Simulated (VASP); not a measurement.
**SiO2: single point with PBE**

SiO2:

```
Si O
1.0
     4.08680    0.00000    0.00000
     0.00000    4.08680    0.00000
     0.00000    0.00000    2.63942
Si O
2 4
Direct
  0.00000 0.00000 0.00000
  0.50000 0.50000 0.50000
  0.30367 0.30367 0.00000
  0.19633 0.80367 0.50000
  0.69633 0.69633 0.00000
  0.80367 0.19633 0.50000
```

* Program: VASP 6.6.1
* Task: single point
* Functional: PBE
* Potentials or basis: VASP PAW PBE potentials, release 64 (Si, O)
* Cutoff: 600 eV
* k mesh: 4 × 4 × 6
* Occupations: gaussian, width 0.01 eV
* Spin: no spin polarisation

- Pressure: 29.8 GPa
- Largest force: 0.014 eV/Å
- Band gap on the k mesh: 6.49 eV

Forces on the atoms (eV/Å):
```
Si   0.000  0.000  0.000
Si   0.000  0.000  0.000
O   -0.010 -0.010  0.000
O    0.010 -0.010  0.000
O    0.010  0.010  0.000
O   -0.010  0.010  0.000
```

Stress tensor (GPa, compression positive):
```
29.61  0.00  0.00
 0.00 29.61  0.00
 0.00  0.00 30.22
```

Levels at points of the mesh, in eV from the valence-band top:
| k point | band 12 | band 13 | band 14 | band 15 | band 16 | band 17 | band 18 | band 19 | band 20 | band 21 |
| --- | --- | --- | --- | --- | --- | --- | --- | --- | --- | --- |
| (0.00, 0.00, 0.00) | -3.35 | -2.52 | -0.93 | -0.93 | 0.00 | 6.49 | 6.77 | 8.74 | 8.74 | 11.17 |
| (0.50, 0.00, 0.00) | -4.20 | -2.81 | -2.81 | -1.10 | -1.10 | 8.35 | 8.35 | 9.36 | 9.36 | 11.57 |
| (0.50, 0.50, 0.00) | -3.50 | -2.94 | -2.94 | -2.45 | -2.45 | 8.03 | 8.03 | 10.49 | 10.49 | 13.86 |
| (0.00, 0.00, 0.50) | -4.93 | -3.43 | -3.43 | -2.86 | -2.86 | 9.83 | 9.83 | 13.13 | 13.13 | 13.79 |
| (0.50, 0.00, 0.50) | -4.31 | -2.40 | -2.40 | -1.91 | -1.91 | 9.28 | 9.28 | 10.58 | 10.58 | 12.58 |
| (0.50, 0.50, 0.50) | -4.62 | -1.78 | -1.78 | -1.70 | -1.70 | 7.73 | 7.73 | 11.58 | 11.58 | 11.80 |

Run time: 19 s on 1 thread of Intel(R) Xeon(R) Processor (Emerald Rapids), on a shared host, peak memory 0.18 GiB.

Caveat: the cell stands under pressure.
